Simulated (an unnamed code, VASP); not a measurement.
**One calculation of Al3O4, two programs**

The input INCAR:

```
SYSTEM = Al3O4
ALGO = Normal ; EDIFF = 1E-6
ENCUT = 520 ; GGA = PE
ISIF = 2 ; ISMEAR = 0
ISPIN = 2 ; LASPH = .True.
LCHARG = .False. ; LORBIT = 11
LREAL = .False. ; LWAVE = .False.
MAGMOM = 0 0 0 1 1 1 1 ; NBANDS = 30
NELM = 150 ; PREC = Accurate
SIGMA = 0.1
```

File KPOINTS:

```
k-points
0
Gamma
  6 6 6
  0 0 0
```

Contents of POSCAR:

```
Al3O4
1.0
    1.5726846141      0.9079898853      9.2439204669
   -1.5726846141      0.9079898853      9.2439204669
    0.0000000000     -1.8159797705      9.2439204669
Al O
3 4
Direct
    0.0000000000      0.0000000000      0.0000000000
    0.5714000000      0.5714000000      0.5714000000
    0.4286000000      0.4286000000      0.4286000000
    0.8571000000      0.8571000000      0.8571000000
    0.1429000000      0.1429000000      0.1429000000
    0.7143000000      0.7143000000      0.7143000000
    0.2857000000      0.2857000000      0.2857000000
```

Input for the unnamed code:

```yaml
crystal:
  lattice:
    - [1.5726846141, 0.9079898853, 9.2439204669]
    - [-1.5726846141, 0.9079898853, 9.2439204669]
    - [0.0, -1.8159797705, 9.2439204669]
  atoms:
    - { symbol: Al, position: [0.0, 0.0, 0.0] }
    - { symbol: Al, position: [0.5714, 0.5714, 0.5714] }
    - { symbol: Al, position: [0.4286, 0.4286, 0.4286] }
    - { symbol: O, position: [0.8571, 0.8571, 0.8571], spin: 1.0 }
    - { symbol: O, position: [0.1429, 0.1429, 0.1429], spin: 1.0 }
    - { symbol: O, position: [0.7143, 0.7143, 0.7143], spin: 1.0 }
    - { symbol: O, position: [0.2857, 0.2857, 0.2857], spin: 1.0 }
basis:
  ecutwfc: 420
kpoints:
  mp_grid: { grid: [6, 6, 6] }
hamiltonian:
  xc: pbe
scf:
  occupations: { method: gaussian, width: 0.1 }
  lower_state_search: "off"
output:
  forces: true
  stress: true
  eigenvalues: true
  populations: true
magnetization:
  spin_polarized: true
```

Alike in both runs: task single point; functional PBE; k mesh 6 × 6 × 6; occupations gaussian, width 0.1 eV; collinear spin.

```csv
,VASP,unnamed code
version,VASP 6.6.1,unnamed code
potentials or method,"VASP PAW PBE potentials, release 64 (Al, O)","scalar-relativistic, plane waves, PAW"
plane-wave cutoff (eV),520,420
valence electrons in the cell,33,33
```

VASP gave:

```
gap on the k mesh at the Fermi level (eV)                     : none
pressure (GPa)                                                : -18.1
traceless stress, the component that is largest in VASP (GPa) : -6.64
rms of the force components (eV/Å)                            : 3.020
net moment per atom (μB)                                      : 0.00
```

Task: Estimate the unnamed code's values.

Result: gap on the k mesh at the Fermi level (eV): none; pressure (GPa): -18.1; traceless stress, the component that is largest in VASP (GPa): -6.63; rms of the force components (eV/Å): 3.034; net moment per atom (μB): 0.00.

Atom by atom the forces differ by 0.014 eV/Å (rms over components). A gap of «none» marks a metal or a gap that the smearing closes. The unnamed code's warnings: seeded moment not kept.

The k mesh is coarse, so the values compare programs but aren't converged.

Cost of the runs:

|  | unnamed code | VASP |
| --- | --- | --- |
| wall time | 6.9 s | not given |
| run on | 1 thread | 1 core |
| processor | Intel Xeon 6975P-C (Granite Rapids) | Intel Xeon Platinum 8488C (Sapphire Rapids) |
| launch command | `dft run input.yaml --threads 1 --pin off --max-ram 2560MiB --backend cpu --events-out ev --progress --plain --runs-dir out` | `mpirun -np 1 vasp_std > vasp.out` |

Each time is that of a single run on a host shared with other jobs, which can slow it. A time includes anything else that the run computed. The unnamed code was a development build.
